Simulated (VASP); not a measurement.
Crystal: Al5Cl.

```
CELL_PARAMETERS angstrom
0.00000 3.68361 3.68361
3.68361 0.00000 3.68361
3.68361 3.68361 0.00000
ATOMIC_POSITIONS crystal
Al 0.37580 0.87259 0.37580
Al 0.37580 0.37580 0.37580
Al 0.75000 0.75000 0.75000
Al 0.87259 0.37580 0.37580
Al 0.37580 0.37580 0.87259
Cl 0.00000 0.00000 0.00000
```

The cell was generated, and may not be a known phase.

```yaml
Program: VASP 6.6.1
Task: relaxation of cell and atoms
Functional: PBE
Potentials_or_basis: VASP PAW PBE potentials, release 64 (Al, Cl)
Cutoff: 500 eV
k_mesh: 4 × 4 × 4
Occupations: gaussian, width 0.1 eV
Spin: no spin polarisation
```

At the start: pressure 11.5 GPa; volume 16.66 Å³/atom.

**Question.** How do energy, volume and symmetry change on relaxing?

**Answer.** Over 5 steps the energy falls by 90.2 meV/atom and the volume is 19.55 Å³/atom (+17.3 %); space group F-43m (No. 216, to 0.1 Å) before and after.

Step by step:
```csv
step,energy change (eV),largest force (eV/Å),pressure (GPa),volume (Å³)
1,0.0000,0.2258,11.52,99.97
2,-0.5393,0.0670,-0.44,118.32
3,-0.5409,0.0557,0.05,117.15
4,-0.5408,0.0592,-0.10,117.51
5,-0.5413,0.0177,-0.01,117.30
```

Final structure:
```yaml
crystal:
  lattice:
    - [0.00000, 3.88533, 3.88533]
    - [3.88533, 0.00000, 3.88533]
    - [3.88533, 3.88533, 0.00000]
  atoms:
    - { symbol: Al, position: [0.37519, 0.87442, 0.37519] }
    - { symbol: Al, position: [0.37519, 0.37519, 0.37519] }
    - { symbol: Al, position: [0.75000, 0.75000, 0.75000] }
    - { symbol: Al, position: [0.87442, 0.37519, 0.37519] }
    - { symbol: Al, position: [0.37519, 0.37519, 0.87442] }
    - { symbol: Cl, position: [0.00000, 0.00000, 0.00000] }
```

Caveat: the k points lie up to 0.35 Å⁻¹ apart in the final cell; the volume moved by over 15 % at a fixed basis, so the end points are rough; the highest band is partly filled, so the run has too few bands.

The PBE cell relaxation behind this (6 atoms in its input) needed 67 s of wall time on one MPI rank of Intel Xeon (Emerald Rapids). Launch command: `mpirun -np 1 vasp_std > vasp.out`. The host was shared with other jobs, which can slow a run.
